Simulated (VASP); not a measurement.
# Al2Au: relaxation of cell and atoms with PBEsol

Al2Au:

```xyz
3
Lattice="3.0000 3.0000 0.0000 -3.0000 3.0000 0.0000 0.0000 3.0000 3.0000" Properties=species:S:1:pos:R:3 pbc="T T T"
Al   -1.5000    4.5000    1.5000
Al    1.5000    4.5000    1.5000
Au    0.0000    0.0000    0.0000
```

```
Program                : VASP 6.6.1
Task                   : relaxation of cell and atoms
Functional             : PBEsol
Potentials or basis    : VASP PAW PBE potentials, release 64 (Al, Au)
Cutoff                 : 500 eV
k mesh                 : 12 × 12 × 12
Occupations            : fermi-dirac, width 0.1 eV
Spin                   : no spin polarisation
Dipole correction      : no
Further INCAR settings : ALGO = Normal; EDIFF = 1e-07; IBRION = 2; EDIFFG = -0.002; NSW = 100; ISIF = 3
```

```yaml
Pressure_after_relaxing: 0.0 GPa
Band_gap_on_the_k_mesh: zero (an odd number of electrons rules out a gap without spin polarisation)
```

Final structure:
```
CELL_PARAMETERS angstrom
3.00000 3.00000 0.00000
-3.00000 3.00000 0.00000
0.00000 3.00000 3.00000
ATOMIC_POSITIONS crystal
Al 0.25000 0.75000 0.50000
Al 0.75000 0.25000 0.50000
Au 0.00000 0.00000 0.00000
```

Levels at points of the mesh, in eV from the Fermi level:
```
           k point  band 6  band 7  band 8  band 9  band 10  band 11  band 12
(0.00, 0.00, 0.00)   -5.66    2.26    2.91    2.91     2.91     3.91     3.91
(0.50, 0.00, 0.00)   -5.54   -5.49    0.34    0.34     3.24     3.58     3.80
(0.50, 0.50, 0.00)   -5.36   -5.06   -2.13   -2.13     1.27     2.02     7.64
```

Wall time 33 s on 1 thread of Intel(R) Xeon(R) Processor (Emerald Rapids), on a shared host, peak memory 0.2 GiB.

Caveat: the relaxation stopped at its first step, so nothing moved; the PAW data sets were made with another functional, which shifts forces and pressure a little; spin-orbit coupling is left out, which moves the levels of the heavy elements.
